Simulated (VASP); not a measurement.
# MnO (Fm-3m) in VASP: notebook

The runs below take MnO through single point, with PBE.

Program: VASP 6.6.1. These are calculated values, not measurements. Logs are shortened: lines on timing, memory, paths and dates and some standing lists are left out, and cuts for length are marked.

### Step 1. The cell of the first run

Symmetry: Fm-3m, No. 225, cubic system. The conventional cell has a = 4.206 Å, b = 4.206 Å, c = 4.206 Å, α = 90.00°, β = 90.00°, γ = 90.00°. Within 2.8 Å of Mn (site symmetry m-3m) lie 6 O at 2.10 Å. O (site symmetry m-3m) has 6 Mn at 2.10 Å within 2.8 Å.

### Step 2. Single point, PBE

Contents of INCAR:

```
SYSTEM = MnO
PREC = Accurate
ENCUT = 600
EDIFF = 1E-6
ISMEAR = -1
SIGMA = 0.1
LREAL = .False.
LASPH = .True.
NELM = 120
ALGO = Normal
ISIF = 2
LWAVE = .False.
LCHARG = .False.
GGA = PE
NBANDS = 16
GGA_COMPAT = .False.
```

Contents of KPOINTS:

```
regular mesh
0
Gamma
  7 7 7
  0 0 0
```

Contents of POSCAR:

```
MnO
1.0
    0.0000000000      2.1029520000      2.1029520000
    2.1029520000      0.0000000000      2.1029520000
    2.1029520000      2.1029520000      0.0000000000
Mn O
1 1
Direct
    0.0000000000      0.0000000000      0.0000000000
    0.5000000000      0.5000000000      0.5000000000
```

Potentials or basis: VASP PAW PBE potentials, release 64 (Mn_pv, O).

The run is started by

```bash
$ cat potpaw_PBE.64/Mn_pv/POTCAR potpaw_PBE.64/O/POTCAR > POTCAR
$ mpirun -np 1 vasp_std > vasp.out
```

OUTCAR:

```text
SYSTEM = MnO
   PREC = Accurate
   ENCUT = 600
   EDIFF = 1E-6
   ISMEAR = -1
   LREAL = .False.
   LASPH = .True.
   NELM = 120
   ISIF = 2
   GGA = PE

 ion  position               nearest neighbor table
   1  0.000  0.000  0.000-   2 2.10   2 2.10   2 2.10   2 2.10   2 2.10   2 2.10
   2  0.500  0.500  0.500-   1 2.10   1 2.10   1 2.10   1 2.10   1 2.10   1 2.10

  LATTYP: Found a face centered cubic cell.
 ALAT       =     4.2059040000

  Lattice vectors:

 A1 = (   0.0000000000,   2.1029520000,   2.1029520000)
 A2 = (   2.1029520000,   0.0000000000,   2.1029520000)
 A3 = (   2.1029520000,   2.1029520000,   0.0000000000)

Analysis of symmetry for initial positions (statically):
=====================================================================
 Subroutine PRICEL returns:
 Original cell was already a primitive cell.

 Routine SETGRP: Setting up the symmetry group for a
 face centered cubic supercell.

 Subroutine GETGRP returns: Found 48 space group operations
 (whereof 48 operations were pure point group operations)
 out of a pool of 48 trial point group operations.

The static configuration has the point symmetry O_h .

Analysis of symmetry for dynamics (positions and initial velocities):
=====================================================================
 Subroutine PRICEL returns:
 Original cell was already a primitive cell.

 Routine SETGRP: Setting up the symmetry group for a
 face centered cubic supercell.

 Subroutine GETGRP returns: Found 48 space group operations
 (whereof 48 operations were pure point group operations)
 out of a pool of 48 trial point group operations.

The dynamic configuration has the point symmetry O_h .

 Subroutine INISYM returns: Found 48 space group operations
 (whereof 48 operations are pure point group operations),
 and found     1 'primitive' translations

----------------------------------------------------------------------------------------

                                     Primitive cell

  volume of cell :      18.6002

  direct lattice vectors                    reciprocal lattice vectors
     0.000000000  2.102952000  2.102952000    -0.237761014  0.237761014  0.237761014
     2.102952000  0.000000000  2.102952000     0.237761014 -0.237761014  0.237761014
     2.102952000  2.102952000  0.000000000     0.237761014  0.237761014 -0.237761014

  length of vectors
     2.974023239  2.974023239  2.974023239     0.411814156  0.411814156  0.411814156

[... 74 lines left out ...]
   NELM   =    120;   NELMIN=  2; NELMDL= -5     # of ELM steps
   EDIFF  = 0.1E-05   stopping-criterion for ELM
   LREAL  =      F    real-space projection
   EDIFFG = 0.1E-04   stopping-criterion for IOM
   NSW    =      0    number of steps for IOM
   IBRION =     -1    ionic relax: 0-MD 1-quasi-New 2-CG
   NFREE  =      0    steps in history (QN), initial steepest desc. (CG)
   ISIF   =      2    stress and relaxation
   ISYM   =      2    0-nonsym 1-usesym 2-fastsym
   POTIM  = 0.5000    time-step for ionic-motion
   TEBEG  =    0.0;   TEEND  =   0.0 temperature during run
   PSTRESS=    0.0 pullay stress
   NELECT =      19.0000    total number of electrons
   NUPDOWN=      -1.0000    fix difference up-down
   EMIN   =  10.00;   EMAX   =-10.00  energy-range for DOS
   EFERMI =   0.00;   METHOD = LEGACY
   ISMEAR =    -1;   SIGMA  =   0.10  broadening in eV -4-tet -1-fermi 0-gaus
   EFERMI_NEDOS =   21; number of points for ismear=-14 and -15
   IALGO  =     38    algorithm
   IMIX   =      4    mixing-type and parameters
     AMIX     =   0.40;   BMIX     =  1.00
     AMIX_MAG =   1.60;   BMIX_MAG =  1.00
  volume/ion in A,a.u.               =       9.30        62.76
  Fermi-wavevector in a.u.,A,eV,Ry     =   1.648744  3.115675 36.985508  2.718358
  Thomas-Fermi vector in A             =   2.737982
   LORBIT       =      0    0 simple, 1 ext, 2 COOP (PROOUT), +10 PAW based schemes
   GGA     = PE    functional components
   LHFCALC =     F    Hartree Fock is set to
   AEXX    =    0.0000 exact exchange contribution
   IVDW    =     0    specifies the selected vdW correction
   LEPSILON=     F    determine dielectric tensor
   LRPA    =     F    only Hartree local field effects (RPA)
 non-spin polarized calculation
  energy-cutoff  :      600.00
  volume of cell :       18.60
 maximum number of plane-waves:       632
   NGX = 11   NGY = 11   NGZ = 11

 number of electron      18.9999997 magnetization

 Free energy of the ion-electron system (eV)
  ---------------------------------------------------
  ext. energy  EPLUGINS =         0.00000000
  ---------------------------------------------------
  free energy    TOTEN  =       -14.87380517 eV

  energy without entropy =      -14.68749920  energy(sigma->0) =      -14.78065219

 E-fermi :   9.2478     XC(G=0): -12.9726

 val. band max:        9.2469938745   @ k =   0.4286   0.2857   0.0000
 cond. band min:       9.2692747295   @ k =   0.1429   0.1429   0.0000
 fundamental gap:      0.0222808549
 Fermi energy:         9.2478156518

 k-point     1 :       0.0000    0.0000    0.0000
  band No.  band energies     occupation
      1     -38.9653      2.00000
      2     -38.9652      2.00000
      3     -38.9652      2.00000
      4     -12.3432      2.00000
      5       4.7879      2.00000
      6       4.7879      2.00000
[... 357 lines left out ...]
      3     -39.0089      2.00000
      4     -11.0364      2.00000
      5       1.8497      2.00000
      6       1.9309      2.00000
[... 8 lines left out ...]
     15      19.0727      0.00000
     16      23.7727      0.00000

------------------------ aborting loop because EDIFF is reached ----------------------------------------

  FORCE on cell =-STRESS in cart. coord.  units (eV):
  Direction    XX          YY          ZZ          XY          YZ          ZX
  --------------------------------------------------------------------------------------
  -------------------------------------------------------------------------------------
  Total       -1.5835863     -1.5835863     -1.5835863      0.0000000      0.0000000      0.0000000
  in kB     -136.4062444   -136.4062444   -136.4062444      0.0000000      0.0000000      0.0000000
  external PRESSURE =    -136.4062444 kB  Pullay stress =       0.0000000 kB

 VOLUME and BASIS-vectors are now :
 -----------------------------------------------------------------------------
  energy-cutoff  :      600.00
  volume of cell :       18.60
      direct lattice vectors                 reciprocal lattice vectors
     0.000000000  2.102952000  2.102952000    -0.237761014  0.237761014  0.237761014
     2.102952000  0.000000000  2.102952000     0.237761014 -0.237761014  0.237761014
     2.102952000  2.102952000  0.000000000     0.237761014  0.237761014 -0.237761014

 POSITION                                       TOTAL-FORCE (eV/Angst)
 -----------------------------------------------------------------------------------
      0.00000      0.00000      0.00000        -0.000000      0.000000      0.000000
      2.10295      2.10295      2.10295         0.000000     -0.000000      0.000000
 -----------------------------------------------------------------------------------
    total drift:                                0.000000     -0.000000     -0.000000

  FREE ENERGIE OF THE ION-ELECTRON SYSTEM (eV)
  ---------------------------------------------------
  free  energy   TOTEN  =       -14.8738051736 eV

  energy  without entropy=      -14.6874992031  energy(sigma->0) =      -14.78065219
```

Wall time 3.3 s (1 thread of Intel Xeon 6975P-C (Granite Rapids), shared host); peak memory 0.13 GiB.

What came out:

```
Free energy : -14.8738 eV
Pressure    : -13.6 GPa
```

Caveat: the k points lie up to 0.37 Å⁻¹ apart; an odd number of electrons without spin polarisation forces a metal; a magnetic or distorted state may lie lower; the run has no spin polarisation; semilocal functionals often make such compounds metallic where correlation or magnetic order opens a gap, which also shifts bond lengths. With open d or f shells a metallic result of PBE can be an artefact of self-interaction; +U or a hybrid may open a gap.

### Step 3. Single point, PBE

Contents of INCAR:

```
PREC = Accurate
ENCUT = 600
EDIFF = 1E-6
ISMEAR = -1
SIGMA = 0.05
LREAL = False
LASPH = True
NELM = 120
ALGO = Normal
ISIF = 2
LWAVE = False
LCHARG = False
GGA = PE
NBANDS = 16
GGA_COMPAT = False
```

Contents of KPOINTS:

```
regular mesh
0
Gamma
  7 7 7
```

POSCAR is that of step 2.

Potentials or basis: VASP PAW PBE potentials, release 64 (Mn_pv, O).

The run is started by

```bash
$ cat potpaw_PBE.64/Mn_pv/POTCAR potpaw_PBE.64/O/POTCAR > POTCAR
$ mpirun -np 1 vasp_std > vasp.out
```

Run time: 3.2 s. Hardware: 1 thread of Intel Xeon 6975P-C (Granite Rapids), shared host; peak memory 0.13 GiB.

It converged, with:

* Free energy: -14.8001 eV
* Pressure: -14.6 GPa

Levels at points of the mesh, in eV from the Fermi level:
```tsv
k point	band 8	band 9	band 10	band 11	band 12	band 13
(0.00, 0.00, 0.00)	-1.53	-1.53	-1.53	-0.81	-0.81	1.20
```

Caveat: the k points lie up to 0.37 Å⁻¹ apart; an odd number of electrons without spin polarisation forces a metal; a magnetic or distorted state may lie lower; the run has no spin polarisation; semilocal functionals often make such compounds metallic where correlation or magnetic order opens a gap, which also shifts bond lengths.
